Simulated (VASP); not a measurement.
# C (R-3m) in VASP: notebook

C is run at these levels: PBEsol; tasks: relaxation of cell and atoms.

Program: VASP 6.6.1. These are calculated values, not measurements. Logs are shortened: lines on timing, memory, paths and dates and some standing lists are left out, and cuts for length are marked.

### 1 The cell of the first run

Symmetry: R-3m, No. 166, trigonal system. Conventional cell: a = 2.466 Å, b = 2.466 Å, c = 10.878 Å, α = 90.00°, β = 90.00°, γ = 120.00°. Within 2.2 Å of C (site symmetry -3m) lie 6 C at 1.69 Å. Within 2.2 Å of C (site symmetry 3m) lie 3 C at 1.69 Å.

### 2 Relaxation of cell and atoms, PBEsol

Contents of INCAR:

```
SYSTEM = C
  PREC = Accurate
  ENCUT = 600
  EDIFF = 1E-7
  ISMEAR = 0
  SIGMA = 0.1
  LREAL = .FALSE.
  LASPH = .TRUE.
  NELM = 60
  ALGO = Normal
  ISIF = 3
  LWAVE = .FALSE.
  LCHARG = .FALSE.
  GGA = PS
  IBRION = 2
  NSW = 100
  EDIFFG = -0.01
```

Contents of KPOINTS:

```
Automatic mesh
0
G
  21 21 21
  0 0 0
```

Contents of POSCAR:

```
C
1.0
    1.2331659283      0.7119686806      3.6259096702
   -1.2331659283      0.7119686806      3.6259096702
    0.0000000000     -1.4239373613      3.6259096702
C
3
Direct
    0.0000000000      0.0000000000      0.0000000000
    0.2504000455      0.2504000455      0.2504000455
    0.7495999545      0.7495999545      0.7495999545
```

Potentials or basis: VASP PAW PBE potentials, release 64 (C).

Run with:

```
cat potpaw_PBE.64/C/POTCAR > POTCAR
mpirun -np 1 vasp_std > vasp.out
```

OUTCAR:

```text
SYSTEM = C
   PREC = Accurate
   ENCUT = 600
   EDIFF = 1E-7
   ISMEAR = 0
   LREAL = .FALSE.
   LASPH = .TRUE.
   NELM = 60
   ISIF = 3
   GGA = PS
   IBRION = 2
   NSW = 100
   EDIFFG = -0.01

 ion  position               nearest neighbor table
   1  0.000  0.000  0.000-   3 1.69   2 1.69   3 1.69   3 1.69   2 1.69   2 1.69
   2  0.250  0.250  0.250-   1 1.69   1 1.69   1 1.69
   3  0.750  0.750  0.750-   1 1.69   1 1.69   1 1.69

  LATTYP: Found a trigonal (rhomboedric) cell.
 ALAT       =     3.8954869459
 COS(alpha) =     0.7995760935

  Lattice vectors:

 A1 = (   1.2331659283,   0.7119686806,   3.6259096702)
 A2 = (  -1.2331659283,   0.7119686806,   3.6259096702)
 A3 = (   0.0000000000,  -1.4239373613,   3.6259096702)

Analysis of symmetry for initial positions (statically):
=====================================================================
 Subroutine PRICEL returns:
 Original cell was already a primitive cell.

 Routine SETGRP: Setting up the symmetry group for a
 trigonal (rhombohedral) supercell.

 Subroutine GETGRP returns: Found 12 space group operations
 (whereof 12 operations were pure point group operations)
 out of a pool of 12 trial point group operations.

The static configuration has the point symmetry D_3d.

Analysis of symmetry for dynamics (positions and initial velocities):
=====================================================================
 Subroutine PRICEL returns:
 Original cell was already a primitive cell.

 Routine SETGRP: Setting up the symmetry group for a
 trigonal (rhombohedral) supercell.

 Subroutine GETGRP returns: Found 12 space group operations
 (whereof 12 operations were pure point group operations)
 out of a pool of 12 trial point group operations.

The dynamic configuration has the point symmetry D_3d.

 Subroutine INISYM returns: Found 12 space group operations
 (whereof 12 operations are pure point group operations),
 and found     1 'primitive' translations

----------------------------------------------------------------------------------------

                                     Primitive cell

  volume of cell :      19.1008

  direct lattice vectors                    reciprocal lattice vectors
     1.233165928  0.711968681  3.625909670     0.405460440  0.234092694  0.091930954
    -1.233165928  0.711968681  3.625909670    -0.405460440  0.234092694  0.091930954
     0.000000000 -1.423937361  3.625909670     0.000000000 -0.468185388  0.091930954

  length of vectors
     3.895486946  3.895486946  3.895486946     0.477125621  0.477125621  0.477125621

  position of ions in fractional coordinates (direct lattice)
     0.000000000  0.000000000  0.000000000
     0.250400046  0.250400046  0.250400046
     0.749599954  0.749599954  0.749599954

  ion indices of the primitive-cell ions
   primitive index   ion index
                 1           1
                 2           2
                 3           3

----------------------------------------------------------------------------------------

 KPOINTS: Automatic mesh

Automatic generation of k-mesh.
 Grid dimensions read from file:
 generate k-points for:   21   21   21

 Generating k-lattice:

  Cartesian coordinates                     Fractional coordinates (reciprocal lattice)
     0.019307640  0.011147271  0.004377664     0.047619048 -0.000000000  0.000000000
    -0.019307640  0.011147271  0.004377664    -0.000000000  0.047619048  0.000000000
     0.000000000 -0.022294542  0.004377664     0.000000000  0.000000000  0.047619048

  Length of vectors
     0.022720268  0.022720268  0.022720268

  Shift w.r.t. Gamma in fractional coordinates (k-lattice)
     0.000000000  0.000000000  0.000000000

 Subroutine IBZKPT returns following result:
 ===========================================

 Found    891 irreducible k-points:

 Following reciprocal coordinates:
            Coordinates               Weight
  0.000000  0.000000  0.000000      1.000000
  0.047619  0.000000  0.000000      6.000000
  0.095238  0.000000  0.000000      6.000000
  0.142857  0.000000  0.000000      6.000000
  0.190476  0.000000  0.000000      6.000000
  0.238095  0.000000  0.000000      6.000000
[... 16 lines left out ...]
 -0.428571  0.047619 -0.000000     12.000000
 -0.380952  0.047619  0.000000     12.000000
 [... further k-points ...]
   k-points           NKPTS =    891   k-points in BZ     NKDIM =    891   number of bands    NBANDS=     10
   number of dos      NEDOS =    301   number of ions     NIONS =      3
   total plane-waves  NPLWV =  32768
   dimension x,y,z NGX =    32 NGY =   32 NGZ =   32
   dimension x,y,z NGXF=    64 NGYF=   64 NGZF=   64
   ions per type =               3
   NGX,Y,Z   is equivalent  to a cutoff of  13.66, 13.66, 13.66 a.u.
   NGXF,Y,Z  is equivalent  to a cutoff of  27.31, 27.31, 27.31 a.u.
 SYSTEM =  C
   PREC   = accura    normal or accurate (medium, high low for compatibility)
   ISTART =      0    job   : 0-new  1-cont  2-samecut
   ICHARG =      2    charge: 1-file 2-atom 10-const
   ISPIN  =      1    spin polarized calculation?
   LNONCOLLINEAR =      F non collinear calculations
   LSORBIT =      F    spin-orbit coupling
   LASPH  =      T    aspherical Exc in radial PAW
   ENCUT  =  600.0 eV  44.10 Ry    6.64 a.u.   7.78  7.78  7.78*2*pi/ulx,y,z
   NELM   =     60;   NELMIN=  2; NELMDL= -5     # of ELM steps
   EDIFF  = 0.1E-06   stopping-criterion for ELM
   LREAL  =      F    real-space projection
   EDIFFG = -.1E-01   stopping-criterion for IOM
   NSW    =    100    number of steps for IOM
   IBRION =      2    ionic relax: 0-MD 1-quasi-New 2-CG
   NFREE  =      1    steps in history (QN), initial steepest desc. (CG)
   ISIF   =      3    stress and relaxation
   ISYM   =      2    0-nonsym 1-usesym 2-fastsym
   POTIM  = 0.5000    time-step for ionic-motion
   TEBEG  =    0.0;   TEEND  =   0.0 temperature during run
   PSTRESS=    0.0 pullay stress
   NELECT =      12.0000    total number of electrons
   NUPDOWN=      -1.0000    fix difference up-down
   EMIN   =  10.00;   EMAX   =-10.00  energy-range for DOS
   EFERMI =   0.00;   METHOD = LEGACY
   ISMEAR =     0;   SIGMA  =   0.10  broadening in eV -4-tet -1-fermi 0-gaus
   EFERMI_NEDOS =   21; number of points for ismear=-14 and -15
   IALGO  =     38    algorithm
   IMIX   =      4    mixing-type and parameters
     AMIX     =   0.40;   BMIX     =  1.00
     AMIX_MAG =   1.60;   BMIX_MAG =  1.00
  volume/ion in A,a.u.               =       6.37        42.97
  Fermi-wavevector in a.u.,A,eV,Ry     =   1.402120  2.649622 26.748226  1.965939
  Thomas-Fermi vector in A             =   2.524913
   LORBIT       =      0    0 simple, 1 ext, 2 COOP (PROOUT), +10 PAW based schemes
   GGA     = PS    functional components
   LHFCALC =     F    Hartree Fock is set to
   AEXX    =    0.0000 exact exchange contribution
   IVDW    =     0    specifies the selected vdW correction
   LEPSILON=     F    determine dielectric tensor
   LRPA    =     F    only Hartree local field effects (RPA)
 conjugate gradient relaxation of ions
 non-spin polarized calculation
 Gauss-broadening in eV      SIGMA  =   0.10
  energy-cutoff  :      600.00
  volume of cell :       19.10
 maximum number of plane-waves:       653
   NGX = 15   NGY = 15   NGZ = 15

--------------------------------------- Ionic step        1  -------------------------------------------

 number of electron      12.0000000 magnetization

 Free energy of the ion-electron system (eV)
  ---------------------------------------------------
  ext. energy  EPLUGINS =         0.00000000
  ---------------------------------------------------
  free energy    TOTEN  =       -20.45586382 eV

  energy without entropy =      -20.45269852  energy(sigma->0) =      -20.45428117

------------------------ aborting loop because EDIFF is reached ----------------------------------------

  FORCE on cell =-STRESS in cart. coord.  units (eV):
  Direction    XX          YY          ZZ          XY          YZ          ZX
  --------------------------------------------------------------------------------------
  -------------------------------------------------------------------------------------
  Total       -0.0270551     -0.0270551      0.0112906      0.0000000     -0.0000000      0.0000000
  in kB       -2.2693932     -2.2693932      0.9470576      0.0000000     -0.0000000      0.0000000
  external PRESSURE =      -1.1972430 kB  Pullay stress =       0.0000000 kB
[... 96 lines left out ...]
  energy  without entropy=      -20.4527631660  energy(sigma->0) =      -20.45434701

--------------------------------------- Ionic step        4  -------------------------------------------

 number of electron      12.0000000 magnetization

 Free energy of the ion-electron system (eV)
  ---------------------------------------------------
  ext. energy  EPLUGINS =         0.00000000
  ---------------------------------------------------
  free energy    TOTEN  =       -20.45598490 eV

  energy without entropy =      -20.45279891  energy(sigma->0) =      -20.45439191

 E-fermi :   8.7936     XC(G=0): -13.1514

 val. band max:        8.7932921001   @ k =   0.4762   0.2381   0.0476
 cond. band min:       8.7983592813   @ k =  -0.2857   0.3810   0.1429
 fundamental gap:      0.0050671812
 Fermi energy:         8.7936139475

 k-point     1 :       0.0000    0.0000    0.0000
  band No.  band energies     occupation
      1     -12.7975      2.00000
      2      -3.0572      2.00000
      3      -0.1905      2.00000
      4       8.1225      2.00000
      5       8.1225      2.00000
      6      10.6869      0.00000
      7      10.6869      0.00000
      8      13.9594      0.00000
      9      16.8335      0.00000
     10      16.8335      0.00000
[... 287 lines left out ...]
 k-point    24 :      -0.3810    0.0476    0.0000
  band No.  band energies     occupation
      1      -8.3735      2.00000
      2      -3.4179      2.00000
      3       0.2229      2.00000
      4       3.4429      2.00000
      5       3.9303      2.00000
      6       5.4094      2.00000
      7       9.7001      0.00000
      8      10.4648      0.00000
      9      14.3806      0.00000
     10      17.2243      0.00000

 [... further k-points ...]

------------------------ aborting loop because EDIFF is reached ----------------------------------------

  FORCE on cell =-STRESS in cart. coord.  units (eV):
  Direction    XX          YY          ZZ          XY          YZ          ZX
  --------------------------------------------------------------------------------------
  -------------------------------------------------------------------------------------
  Total        0.0130776      0.0130776     -0.0172536      0.0000000      0.0000000      0.0000000
  in kB        1.0995431      1.0995431     -1.4506598      0.0000000      0.0000000      0.0000000
  external PRESSURE =       0.2494754 kB  Pullay stress =       0.0000000 kB
[... 18 lines left out ...]
  FREE ENERGIE OF THE ION-ELECTRON SYSTEM (eV)
  ---------------------------------------------------
  free  energy   TOTEN  =       -20.4559849040 eV

  energy  without entropy=      -20.4527989127  energy(sigma->0) =      -20.45439191

 reached required accuracy - stopping structural energy minimisation
```

Wall time 7.3 min (1 thread of Intel Xeon 8259CL, shared host); peak memory 0.32 GiB.

Results:

```yaml
Free_energy: -20.4560 eV
Relaxed_volume: 6.35 Å³/atom
Relaxed_cell: a = 3.892 Å, b = 3.892 Å, c = 3.892 Å, α = 36.92°, β = 36.92°, γ = 36.92°
Space_group_after_relaxing_to_0.1_Å: R-3m (No. 166)
Energy_gained_by_relaxing: 0.0 meV/atom
Ionic_steps: 4
Pressure_after_relaxing: 0.0 GPa
Largest_force_after_relaxing: 0.005 eV/Å
Band_gap_on_the_k_mesh: zero (bands 6 and 7 overlap by 4.52 eV)
```

Forces on the atoms (eV/Å):
```
C    0.000  0.000  0.000
C    0.000  0.000 -0.005
C    0.000  0.000  0.005
```

The path:
```csv
step,energy change (eV),largest force (eV/Å),pressure (GPa),volume (Å³)
1,0.0000,0.0381,-0.12,19.10
2,-0.0001,0.0072,-0.30,19.09
3,-0.0001,0.0012,-0.26,19.09
4,-0.0001,0.0047,0.02,19.06
```

Final structure:
```
C
1.0
     1.23227    0.71145    3.62262
    -1.23227    0.71145    3.62262
     0.00000   -1.42290    3.62262
C
3
Direct
  0.00000 0.00000 0.00000
  0.25017 0.25017 0.25017
  0.74983 0.74983 0.74983
```

Levels at points of the mesh, in eV from the Fermi level:
| k point | band 3 | band 4 | band 5 | band 6 | band 7 | band 8 | band 9 | band 10 |
| --- | --- | --- | --- | --- | --- | --- | --- | --- |
| (0.00, 0.00, 0.00) | -8.98 | -0.67 | -0.67 | 1.89 | 1.89 | 5.17 | 8.04 | 8.04 |

Caveat: the PAW data sets were made with another functional, which shifts forces and pressure a little.

### 3 Relaxation of cell and atoms, PBEsol

Contents of INCAR:

```
SYSTEM = C
PREC = Accurate
ENCUT = 1300
EDIFF = 1E-7
ISMEAR = 0
SIGMA = 0.1
LREAL = .False.
LASPH = .True.
NELM = 120
ALGO = Normal
ISIF = 3
LWAVE = .False.
LCHARG = .False.
GGA = PS
IBRION = 2
NSW = 90
EDIFFG = -0.04
GGA_COMPAT = .False.
NELMIN = 4
```

Contents of KPOINTS:

```
regular mesh
0
Gamma
  9 9 9
  0 0 0
```

Contents of POSCAR:

```
C
1.0
    1.2299339648      0.7101027056      3.3352964542
   -1.2299339648      0.7101027056      3.3352964542
    0.0000000000     -1.4202054113      3.3352964542
C
2
Direct
    0.1664171088      0.1664171088      0.1664171088
    0.8335828912      0.8335828912      0.8335828912
```

Potentials or basis: VASP PAW PBE potentials, release 64 (C_h).

Run with:

```
cat potpaw_PBE.64/C_h/POTCAR > POTCAR
mpirun -np 1 vasp_std > vasp.out
```

It took 10 min on 1 thread of AMD EPYC 7R13 (Zen 3), shared host; peak memory 0.3 GiB.

The run converged. Its results:

```yaml
Free_energy: -19.3145 eV
Relaxed_volume: 8.96 Å³/atom
Relaxed_cell: a = 3.702 Å, b = 3.702 Å, c = 3.702 Å, α = 38.81°, β = 38.81°, γ = 38.81°
Space_group_after_relaxing_to_0.1_Å: R-3m (No. 166)
Energy_gained_by_relaxing: 0.8 meV/atom
Ionic_steps: 8
Pressure_after_relaxing: -0.1 GPa
Largest_force_after_relaxing: 0.029 eV/Å
```

Forces in eV/Å, atoms in the order of the input:
```
C    0.000  0.000 -0.029
C    0.000  0.000  0.029
```

Stress tensor (GPa, compression positive):
```
-0.31  0.00  0.00
 0.00 -0.31  0.00
 0.00  0.00  0.29
```

Step by step:
```tsv
step	energy change (eV)	largest force (eV/Å)	pressure (GPa)	volume (Å³)
1	0.0000	0.0413	0.09	17.48
2	-0.0002	0.0238	0.83	17.49
3	-0.0002	0.0227	0.82	17.49
4	-0.0004	0.0387	0.53	17.53
5	-0.0007	0.0868	-0.29	17.67
6	-0.0008	0.0811	-0.27	17.69
7	-0.0012	0.0637	-0.22	17.77
8	-0.0017	0.0288	-0.11	17.92
```

Final structure:
```
CELL_PARAMETERS angstrom
1.22998 0.71013 3.41873
-1.22998 0.71013 3.41873
0.00000 -1.42026 3.41873
ATOMIC_POSITIONS crystal
C 0.16665 0.16665 0.16665
C 0.83335 0.83335 0.83335
```

Caveat: this functional lacks dispersion, which binds layers or chains, so the pressure and a relaxed spacing across them are unreliable; the PAW data sets were made with another functional, which shifts forces and pressure a little.
